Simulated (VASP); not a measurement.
SiMo3, 32 atoms in the cell. The cell holds a slab with vacuum, 32 atoms: a = 4.862 Å, b = 6.875 Å, c = 27.891 Å, α = 90.00°, β = 90.00°, γ = 90.00°. 

- Program: VASP 6.6.1
- Task: single point
- Functional: PBEsol
- Potentials or basis: VASP PAW PBE potentials, release 64 (Mo_sv, Si)
- Cutoff: 520 eV
- k mesh: 7 × 5 × 1
- Occupations: gaussian, width 0.1 eV
- Spin: no spin polarisation
- Dipole correction: yes
- Further INCAR settings: LREAL = Auto; ALGO = Normal; EDIFF = 1e-06; NBANDS = 206

Potentials or basis: VASP PAW PBE potentials, release 64 (Mo_sv, Si).

Command:

```bash
$ cat potpaw_PBE.64/Mo_sv/POTCAR potpaw_PBE.64/Si/POTCAR > POTCAR
$ mpirun -np 1 vasp_std > vasp.out
```

Hardware: 1 × NVIDIA H100 80GB with 1 thread of Intel(R) Xeon(R) Platinum 8481C CPU @ 2.70GHz (Sapphire Rapids), with other jobs on the host.

Question: Estimate the wall time of this run.

Answer: Run time: 21 min on 1 × NVIDIA H100 80GB with 1 thread of Intel(R) Xeon(R) Platinum 8481C CPU @ 2.70GHz (Sapphire Rapids) (shared host), peak memory 2.5 GiB. Counts: scf iterations 41, k points 12.
